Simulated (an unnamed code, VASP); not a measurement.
**Ti3Al: VASP beside the unnamed code**

```
CELL_PARAMETERS angstrom
2.86778 0.00000 0.00000
-1.43389 2.48357 0.00000
0.00000 0.00000 9.03802
ATOMIC_POSITIONS crystal
Ti 0.33333 0.66667 0.24941
Ti 0.33333 0.66667 0.75059
Ti 0.66667 0.33333 0.00000
Al 0.66667 0.33333 0.50000
```

Alike in both runs: task single point; functional PBEsol; k mesh 10 × 10 × 3; occupations fermi-dirac, width 0.05 eV; no spin polarisation.

```csv
,VASP,unnamed code
version,VASP 6.6.1,unnamed code
potentials or method,"VASP PAW PBE potentials, release 64 (Ti_sv, Al)",unnamed-code PAW
plane-wave cutoff (eV),520,420
valence electrons in the cell,39,39
```

VASP gave:

| Property | Result |
| --- | --- |
| gap on the k mesh at the Fermi level (eV) | none |
| pressure (GPa) | 3.6 |
| traceless stress, the component that is largest in VASP (GPa) | 0.63 |
| rms of the force components (eV/Å) | 0.024 |

Problem. Estimate the unnamed code's values.

Solution. gap on the k mesh at the Fermi level (eV): none; pressure (GPa): 3.8; traceless stress, the component that is largest in VASP (GPa): 0.59; rms of the force components (eV/Å): 0.019.

VASP's potentials were made for PBE, not for PBEsol. Atom by atom the forces differ by 0.006 eV/Å (rms over components). A gap of «none» marks a metal or a gap that the smearing closes.

Time and hardware:

|  | VASP | unnamed code |
| --- | --- | --- |
| wall time | not given | 2.4 s |
| run on | 1 core | 2 threads |
| processor | Intel Xeon Platinum 8488C (Sapphire Rapids) | Arm Neoverse V1 |
| launch command | `mpirun -np 1 vasp_std > vasp.out` | `dft run input.yaml --threads 2 --pin off --max-ram 5632MiB --backend cpu --events-out ev --progress --plain --runs-dir out` |

Each time is that of a single run on a host shared with other jobs, which can slow it. A run may also have computed things that aren't shown. The unnamed code was a development build.
